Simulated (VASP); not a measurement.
# LiNbO3 (R3c) in VASP: a series of runs

Runs on LiNbO3. Level: LDA. Tasks: single point.

All numbers are computed with VASP 6.6.1; they aren't measurements. Logs are shortened: lines on timing, memory, paths and dates and some standing lists are left out, and cuts for length are marked.

## 1. The cell of the first run

It takes space group R3c (No. 161, trigonal). The conventional cell has a = 4.930 Å, b = 4.930 Å, c = 13.534 Å, α = 90.00°, β = 90.00°, γ = 120.00°. Within 2.6 Å of Li (site symmetry 3) lie 6 O at 1.95 to 2.17 Å. Within 2.4 Å of Nb (site symmetry 3) lie 6 O at 1.83 to 2.04 Å. O (site symmetry 1) has 2 Nb at 1.83 to 2.04 Å and 2 Li at 1.95 to 2.17 Å within 2.4 Å.

## 2. Single point, LDA (9.49 Å³/atom)

Contents of INCAR:

```
ALGO = Normal
EDIFF = 1E-6
ENCUT = 750
GGA_COMPAT = False
ISIF = 2
ISMEAR = 0
LASPH = True
LCHARG = True
LELF = True
LREAL = False
LVHAR = True
LWAVE = False
NBANDS = 45
NELM = 120
PREC = Accurate
SIGMA = 0.05
```

Contents of KPOINTS:

```
k-points
0
Gamma
  6 6 6
```

Contents of POSCAR:

```
LiNbO3
1.0
    2.4647984452      1.4230520459      4.5112384343
   -2.4647984452      1.4230520459      4.5112384343
    0.0000000000     -2.8461040917      4.5112384343
Li Nb O
2 2 6
Direct
    0.2820532489      0.2820532489      0.2820532489
    0.7820532489      0.7820532489      0.7820532489
    0.9985425380      0.9985425380      0.9985425380
    0.4985425380      0.4985425380      0.4985425380
    0.1062571809      0.3667678423      0.7180491900
    0.7180491900      0.1062571809      0.3667678423
    0.3667678423      0.7180491900      0.1062571809
    0.2180491900      0.8667678423      0.6062571809
    0.8667678423      0.6062571809      0.2180491900
    0.6062571809      0.2180491900      0.8667678423
```

Potentials or basis: VASP PAW LDA potentials, release 64 (Li_sv, Nb_sv, O).

Started as:

```console
$ cat potpaw_LDA.64/Li_sv/POTCAR potpaw_LDA.64/Nb_sv/POTCAR potpaw_LDA.64/O/POTCAR > POTCAR
$ mpirun -np 1 vasp_std > vasp.out
```

OUTCAR:

```text
EDIFF = 1E-6
   ENCUT = 750
   ISIF = 2
   ISMEAR = 0
   LASPH = True
   LREAL = False
   NELM = 120
   PREC = Accurate

 ion  position               nearest neighbor table
   1  0.282  0.282  0.282-   9 1.95  10 1.95   8 1.95   6 2.17   5 2.17   7 2.17
   2  0.782  0.782  0.782-   5 1.95   6 1.95   7 1.95  10 2.17   9 2.17   8 2.17
   3  0.999  0.999  0.999-   7 1.83   6 1.83   5 1.83  10 2.04   8 2.04   9 2.04
   4  0.499  0.499  0.499-   8 1.83  10 1.83   9 1.83   6 2.04   7 2.04   5 2.04
   5  0.106  0.367  0.718-   3 1.83   2 1.95   4 2.04   1 2.17
   6  0.718  0.106  0.367-   3 1.83   2 1.95   4 2.04   1 2.17
   7  0.367  0.718  0.106-   3 1.83   2 1.95   4 2.04   1 2.17
   8  0.218  0.867  0.606-   4 1.83   1 1.95   3 2.04   2 2.17
   9  0.867  0.606  0.218-   4 1.83   1 1.95   3 2.04   2 2.17
  10  0.606  0.218  0.867-   4 1.83   1 1.95   3 2.04   2 2.17

  LATTYP: Found a trigonal (rhomboedric) cell.
 ALAT       =     5.3340023165
 COS(alpha) =     0.5729424360

  Lattice vectors:

 A1 = (   2.4647984452,   1.4230520459,   4.5112384343)
 A2 = (  -2.4647984452,   1.4230520459,   4.5112384343)
 A3 = (   0.0000000000,  -2.8461040917,   4.5112384343)

Analysis of symmetry for initial positions (statically):
=====================================================================
 Subroutine PRICEL returns:
 Original cell was already a primitive cell.

 Routine SETGRP: Setting up the symmetry group for a
 trigonal (rhombohedral) supercell.

 Subroutine GETGRP returns: Found  6 space group operations
 (whereof  3 operations were pure point group operations)
 out of a pool of 12 trial point group operations.

The static configuration has the point symmetry C_3 .
 The point group associated with its full space group is C_3v.

Analysis of symmetry for dynamics (positions and initial velocities):
=====================================================================
 Subroutine PRICEL returns:
 Original cell was already a primitive cell.

 Routine SETGRP: Setting up the symmetry group for a
 trigonal (rhombohedral) supercell.

 Subroutine GETGRP returns: Found  6 space group operations
 (whereof  3 operations were pure point group operations)
 out of a pool of 12 trial point group operations.

The dynamic configuration has the point symmetry C_3 .
 The point group associated with its full space group is C_3v.

[... 119 lines left out ...]
   NFREE  =      0    steps in history (QN), initial steepest desc. (CG)
   ISIF   =      2    stress and relaxation
   ISYM   =      2    0-nonsym 1-usesym 2-fastsym
   POTIM  = 0.5000    time-step for ionic-motion
   TEBEG  =    0.0;   TEEND  =   0.0 temperature during run
   PSTRESS=    0.0 pullay stress
   NELECT =      68.0000    total number of electrons
   NUPDOWN=      -1.0000    fix difference up-down
   EMIN   =  10.00;   EMAX   =-10.00  energy-range for DOS
   EFERMI =   0.00;   METHOD = LEGACY
   ISMEAR =     0;   SIGMA  =   0.05  broadening in eV -4-tet -1-fermi 0-gaus
   EFERMI_NEDOS =   21; number of points for ismear=-14 and -15
   IALGO  =     38    algorithm
   IMIX   =      4    mixing-type and parameters
     AMIX     =   0.40;   BMIX     =  1.00
     AMIX_MAG =   1.60;   BMIX_MAG =  1.00
  volume/ion in A,a.u.               =       9.49        64.07
  Fermi-wavevector in a.u.,A,eV,Ry     =   1.464743  2.767963 29.190914  2.145472
  Thomas-Fermi vector in A             =   2.580683
   LORBIT       =      0    0 simple, 1 ext, 2 COOP (PROOUT), +10 PAW based schemes
   GGA     = CA    functional components
   LHFCALC =     F    Hartree Fock is set to
   AEXX    =    0.0000 exact exchange contribution
   IVDW    =     0    specifies the selected vdW correction
   LEPSILON=     F    determine dielectric tensor
   LRPA    =     F    only Hartree local field effects (RPA)
 non-spin polarized calculation
 Gauss-broadening in eV      SIGMA  =   0.05
  energy-cutoff  :      750.00
  volume of cell :       94.94
 maximum number of plane-waves:      4450
   NGX = 23   NGY = 23   NGZ = 23

 number of electron      67.9999996 magnetization

 Free energy of the ion-electron system (eV)
  ---------------------------------------------------
  ext. energy  EPLUGINS =         0.00000000
  ---------------------------------------------------
  free energy    TOTEN  =       -87.26945866 eV

  energy without entropy =      -87.26945866  energy(sigma->0) =      -87.26945866

 E-fermi :   4.7140     XC(G=0): -11.9237

 val. band max:        4.3698234069   @ k =   0.1667   0.1667   0.1667
 cond. band min:       8.1528845264   @ k =   0.0000   0.0000   0.0000
 fundamental gap:      3.7830611196
 Fermi energy:         4.7139515874

 k-point     1 :       0.0000    0.0000    0.0000
  band No.  band energies     occupation
      1     -49.0620      2.00000
      2     -49.0338      2.00000
      3     -36.7753      2.00000
      4     -36.7694      2.00000
      5     -25.7601      2.00000
      6     -25.7601      2.00000
[... 1141 lines left out ...]
     44      14.8368      0.00000
     45      15.5621      0.00000

 [... further k-points ...]

------------------------ aborting loop because EDIFF is reached ----------------------------------------

  FORCE on cell =-STRESS in cart. coord.  units (eV):
  Direction    XX          YY          ZZ          XY          YZ          ZX
  --------------------------------------------------------------------------------------
  -------------------------------------------------------------------------------------
  Total       11.7706432     11.7706432      8.7149910      0.0000000      0.0000000      0.0000000
  in kB      198.6376410    198.6376410    147.0714239      0.0000000      0.0000000      0.0000000
  external PRESSURE =     181.4489019 kB  Pullay stress =       0.0000000 kB

 VOLUME and BASIS-vectors are now :
 -----------------------------------------------------------------------------
  energy-cutoff  :      750.00
  volume of cell :       94.94
      direct lattice vectors                 reciprocal lattice vectors
     2.464798445  1.423052046  4.511238434     0.202856343  0.117119165  0.073889540
    -2.464798445  1.423052046  4.511238434    -0.202856343  0.117119165  0.073889540
     0.000000000 -2.846104092  4.511238434     0.000000000 -0.234238329  0.073889540

 POSITION                                       TOTAL-FORCE (eV/Angst)
 -----------------------------------------------------------------------------------
      0.00000      0.00000      3.81723         0.000000      0.000000      0.047657
      0.00000      0.00000     10.58409         0.000000      0.000000      0.047657
      0.00000      0.00000     13.51399         0.000000     -0.000000     -0.666498
      0.00000      0.00000      6.74713         0.000000     -0.000000     -0.666498
     -0.64211     -1.37050      5.37322        -0.749381      0.664500      0.206280
      1.50794      0.12917      5.37322        -0.200783     -0.981233      0.206280
     -0.86584      1.24133      5.37322         0.950164      0.316733      0.206280
     -1.59896     -0.18172      7.62884        -0.950164      0.316733      0.206280
      0.64211      1.47560      7.62884         0.749381      0.664500      0.206280
      0.95685     -1.29388      7.62884         0.200783     -0.981233      0.206280
 -----------------------------------------------------------------------------------
    total drift:                                0.000000     -0.000000     -0.001034

  FREE ENERGIE OF THE ION-ELECTRON SYSTEM (eV)
  ---------------------------------------------------
  free  energy   TOTEN  =       -87.2694586610 eV

  energy  without entropy=      -87.2694586610  energy(sigma->0) =      -87.26945866
```

OSZICAR:

```text
N       E                     dE             d eps       ncg     rms          rms(c)
DAV:   1     0.101438000979E+04    0.10144E+04   -0.43874E+04  2880   0.212E+03
DAV:   2    -0.241403406584E+00   -0.10146E+04   -0.97390E+03  3439   0.674E+02
DAV:   3    -0.975330988578E+02   -0.97292E+02   -0.96190E+02  4808   0.198E+02
DAV:   4    -0.104011671256E+03   -0.64786E+01   -0.64544E+01  5352   0.405E+01
DAV:   5    -0.104457395272E+03   -0.44572E+00   -0.44543E+00  4376   0.922E+00    0.289E+01
DAV:   6    -0.873112335405E+02    0.17146E+02   -0.69513E+01  4520   0.557E+01    0.903E+00
DAV:   7    -0.873498803819E+02   -0.38647E-01   -0.69584E+00  5328   0.157E+01    0.633E+00
DAV:   8    -0.872639766039E+02    0.85904E-01   -0.49569E-01  4272   0.481E+00    0.149E+00
DAV:   9    -0.872679925000E+02   -0.40159E-02   -0.56981E-02  5272   0.131E+00    0.763E-01
DAV:  10    -0.872696098091E+02   -0.16173E-02   -0.11254E-02  3744   0.755E-01    0.106E-01
DAV:  11    -0.872694378790E+02    0.17193E-03   -0.12994E-03  3896   0.331E-01    0.490E-02
DAV:  12    -0.872694579432E+02   -0.20064E-04   -0.14652E-04  4384   0.794E-02    0.929E-03
DAV:  13    -0.872694585937E+02   -0.65051E-06   -0.16282E-05  4624   0.359E-02    0.682E-03
DAV:  14    -0.872694586610E+02   -0.67266E-07   -0.15446E-06  2520   0.134E-02
   1 F= -.87269459E+02 E0= -.87269459E+02  d E =-.139913E-23
```

Run time: 6.2 min. Hardware: 1 thread of Oxide Virtual Turin-like, shared host; peak memory 0.33 GiB.

What came out:

```yaml
Free_energy: -87.2695 eV
Pressure: 18.1 GPa
Largest_force: 1.023 eV/Å
Band_gap_on_the_k_mesh: 3.78 eV (least direct gap 3.81 eV)
```

Forces on the atoms (eV/Å):
```
Li   0.000  0.000  0.048
Li   0.000  0.000  0.048
Nb   0.000  0.000 -0.666
Nb   0.000  0.000 -0.666
O   -0.749  0.664  0.206
O   -0.201 -0.981  0.206
O    0.950  0.317  0.206
O   -0.950  0.317  0.206
O    0.749  0.664  0.206
O    0.201 -0.981  0.206
```

Caveat: the stress differs along the axes, from 15 to 20 GPa; forces of over 1 eV/Å act on the atoms, so gaps and moduli don't describe the material at rest. A k mesh can miss the band edges.

## 3. Single point, LDA (9.49 Å³/atom)

Contents of INCAR:

```
SYSTEM = LiNbO3
ALGO = Normal ; EDIFF = 1E-6
ENCUT = 750 ; GGA_COMPAT = .FALSE.
ISIF = 2 ; ISMEAR = 0
LASPH = .TRUE. ; LCHARG = .TRUE.
LELF = .TRUE. ; LREAL = .FALSE.
LVHAR = .TRUE. ; LWAVE = .FALSE.
NBANDS = 45 ; NELM = 120
PREC = Accurate ; SIGMA = 0.05
```

Contents of KPOINTS:

```
k-points
0
G
  6 6 6
  0 0 0
```

POSCAR, as its differences from that of step 2:

```diff
@@ -2,5 +2,5 @@
 1.0
-    2.4647984452      1.4230520459      4.5112384343
-   -2.4647984452      1.4230520459      4.5112384343
-    0.0000000000     -2.8461040917      4.5112384343
+    2.4913046729      1.4383554235      4.4157544892
+   -2.4913046729      1.4383554235      4.4157544892
+    0.0000000000     -2.8767108470      4.4157544892
 Li Nb O
```

Potentials or basis: VASP PAW LDA potentials, release 64 (Li_sv, Nb_sv, O).

Started as:

```console
$ cat potpaw_LDA.64/Li_sv/POTCAR potpaw_LDA.64/Nb_sv/POTCAR potpaw_LDA.64/O/POTCAR > POTCAR
$ mpirun -np 1 vasp_std > vasp.out
```

Run time: 6.3 min. Hardware: 1 thread of Oxide Virtual Turin-like, shared host; peak memory 0.34 GiB.

Results (log left out):

| Item | Value |
| --- | --- |
| Free energy | -87.2976 eV |
| Pressure | 17.4 GPa |
| Largest force | 0.908 eV/Å |
| Band gap on the k mesh | 3.80 eV (least direct gap 3.84 eV) |

Forces in eV/Å, atoms in the order of the input:
```
Li   0.000  0.000 -0.025
Li   0.000  0.000 -0.025
Nb   0.000  0.000 -0.467
Nb   0.000  0.000 -0.467
O   -0.655  0.606  0.164
O   -0.197 -0.871  0.164
O    0.853  0.264  0.164
O   -0.853  0.264  0.164
O    0.655  0.606  0.164
O    0.197 -0.871  0.164
```

Stress tensor (GPa, compression positive):
```
17.18  0.00  0.00
 0.00 17.18  0.00
 0.00  0.00 17.89
```

Levels at points of the mesh, in eV from the valence-band top:
```
           k point  band 32  band 33  band 34  band 35  band 36  band 37
(0.00, 0.00, 0.00)    -0.47    -0.04    -0.04     3.80     3.80     4.20
(0.50, 0.00, 0.00)    -0.26    -0.17    -0.17     4.26     4.26     5.15
(0.50, 0.50, 0.00)    -0.57    -0.34    -0.26     3.87     4.41     4.99
(0.50, 0.50, 0.50)    -0.34    -0.34    -0.34     5.04     5.04     5.35
```

Caveat: the cell stands under pressure. A k mesh can miss the band edges.

## 4. Single point, LDA (9.49 Å³/atom)

Contents of INCAR:

```
  PREC = Accurate
  ENCUT = 750
  EDIFF = 1E-6
  ISMEAR = 0
  SIGMA = 0.05
  LREAL = False
  LASPH = True
  NELM = 120
  ALGO = Normal
  ISIF = 2
  LWAVE = False
  LCHARG = False
  NBANDS = 45
  GGA_COMPAT = False
```

Contents of KPOINTS:

```
Automatic mesh
0
Gamma
  6 6 6
```

POSCAR, as its differences from that of step 3:

```diff
@@ -2,5 +2,5 @@
 1.0
-    2.4913046729      1.4383554235      4.4157544892
-   -2.4913046729      1.4383554235      4.4157544892
-    0.0000000000     -2.8767108470      4.4157544892
+    2.5180757327      1.4538117022      4.3223609311
+   -2.5180757327      1.4538117022      4.3223609311
+    0.0000000000     -2.9076234043      4.3223609311
 Li Nb O
```

Started as:

```console
$ cat potpaw_LDA.64/Li_sv/POTCAR potpaw_LDA.64/Nb_sv/POTCAR potpaw_LDA.64/O/POTCAR > POTCAR
$ mpirun -np 1 vasp_std > vasp.out
```

Run time: 5.9 min. Hardware: 1 thread of Oxide Virtual Turin-like, shared host; peak memory 0.34 GiB.

The run converged. Its results:

```
Free energy            : -87.2513 eV
Pressure               : 16.6 GPa
Largest force          : 0.788 eV/Å
Band gap on the k mesh : 3.76 eV (least direct gap 3.85 eV)
```

Forces in eV/Å, atoms in the order of the input:
```
Li   0.000  0.000 -0.113
Li   0.000  0.000 -0.113
Nb   0.000  0.000 -0.245
Nb   0.000  0.000 -0.245
O   -0.556  0.546  0.119
O   -0.195 -0.754  0.119
O    0.751  0.208  0.119
O   -0.751  0.208  0.119
O    0.556  0.546  0.119
O    0.195 -0.754  0.119
```

Stress tensor (GPa, compression positive):
```
14.40  0.00  0.00
 0.00 14.40  0.00
 0.00  0.00 20.98
```

Levels at points of the mesh, in eV from the valence-band top:
| k point | band 31 | band 32 | band 33 | band 34 | band 35 | band 36 | band 37 | band 38 |
| --- | --- | --- | --- | --- | --- | --- | --- | --- |
| (0.00, 0.00, 0.00) | -0.48 | -0.36 | -0.06 | -0.06 | 3.79 | 3.79 | 4.04 | 5.61 |
| (0.50, 0.00, 0.00) | -0.22 | -0.22 | -0.13 | -0.13 | 4.25 | 4.25 | 5.09 | 5.09 |
| (0.50, 0.50, 0.00) | -0.56 | -0.54 | -0.35 | -0.27 | 3.83 | 4.38 | 4.93 | 5.11 |
| (0.50, 0.50, 0.50) | -0.37 | -0.37 | -0.37 | -0.37 | 4.91 | 4.91 | 5.31 | 5.31 |

Caveat: the stress differs along the axes, from 14 to 21 GPa.

## 5. Single point, LDA (9.49 Å³/atom)

Contents of INCAR:

```
SYSTEM = LiNbO3
PREC = Accurate
ENCUT = 750
EDIFF = 1E-6
ISMEAR = 0
SIGMA = 0.05
LREAL = .FALSE.
LASPH = .TRUE.
NELM = 120
ALGO = Normal
ISIF = 2
LWAVE = .FALSE.
LCHARG = .FALSE.
GGA = CA
NBANDS = 45
GGA_COMPAT = .FALSE.
```

Contents of KPOINTS:

```
regular mesh
0
G
  6 6 6
  0 0 0
```

POSCAR, as its differences from that of step 4:

```diff
@@ -2,5 +2,5 @@
 1.0
-    2.5180757327      1.4538117022      4.3223609311
-   -2.5180757327      1.4538117022      4.3223609311
-    0.0000000000     -2.9076234043      4.3223609311
+    2.4516818973      1.4154792034      4.5596379926
+   -2.4516818973      1.4154792034      4.5596379926
+    0.0000000000     -2.8309584067      4.5596379926
 Li Nb O
```

Started as:

```console
$ cat potpaw_LDA.64/Li_sv/POTCAR potpaw_LDA.64/Nb_sv/POTCAR potpaw_LDA.64/O/POTCAR > POTCAR
$ mpirun -np 1 vasp_std > vasp.out
```

Run time: 6.2 min. Hardware: 1 thread of Oxide Virtual Turin-like, shared host; peak memory 0.34 GiB.

It converged, with:

| Property | Result |
| --- | --- |
| Free energy | -87.2276 eV |
| Pressure | 18.5 GPa |
| Largest force | 1.077 eV/Å |
| Band gap on the k mesh | 3.76 eV (least direct gap 3.78 eV) |

Forces on the atoms (eV/Å):
```
Li   0.000  0.000  0.078
Li   0.000  0.000  0.078
Nb   0.000  0.000 -0.756
Nb   0.000  0.000 -0.756
O   -0.794  0.692  0.226
O   -0.203 -1.034  0.226
O    0.996  0.341  0.226
O   -0.996  0.341  0.226
O    0.794  0.692  0.226
O    0.203 -1.034  0.226
```

Stress tensor (GPa, compression positive):
```
21.18  0.00  0.00
 0.00 21.18  0.00
 0.00  0.00 13.09
```

Levels at points of the mesh, in eV from the valence-band top:
```
           k point  band 32  band 33  band 34  band 35  band 36  band 37
(0.00, 0.00, 0.00)    -0.52    -0.02    -0.02     3.76     3.76     4.38
(0.50, 0.00, 0.00)    -0.35    -0.21    -0.21     4.21     4.21     5.18
(0.50, 0.50, 0.00)    -0.60    -0.36    -0.24     3.88     4.41     5.01
(0.50, 0.50, 0.50)    -0.30    -0.30    -0.30     5.20     5.20     5.35
```

Caveat: the stress differs along the axes, from 13 to 21 GPa; forces of over 1 eV/Å act on the atoms, so gaps and moduli don't describe the material at rest.

## 6. Overview

```tsv
cell	gap on the mesh (eV)	pressure (GPa)	largest force (eV/Å)
a = 5.334 Å, angles 55.0°, 10 atoms	3.78	18.1	1.02
a = 5.270 Å, angles 56.4°, 10 atoms	3.80	17.4	0.91
a = 5.209 Å, angles 57.8°, 10 atoms	3.76	16.6	0.79
a = 5.367 Å, angles 54.4°, 10 atoms	3.76	18.5	1.08
```

Alike in all rows: task single point; level LDA; potentials or basis VASP PAW LDA potentials, release 64 (Li_sv, Nb_sv, O); no spin polarisation; k mesh 6 × 6 × 6; cutoff (eV) 750; smearing gaussian 0.05 eV.

Caveats: forces of over 1 eV/Å act on the atoms, so gaps and moduli don't describe the material at rest (at least some runs); the stress differs along the axes, from 15 to 20 GPa (at least some runs); the cell stands under pressure (at least some runs); the stress differs along the axes, from 14 to 21 GPa (at least some runs); the stress differs along the axes, from 13 to 21 GPa (at least some runs).

Total energies depend on the potentials used, so only differences within one code and one set of settings carry meaning.
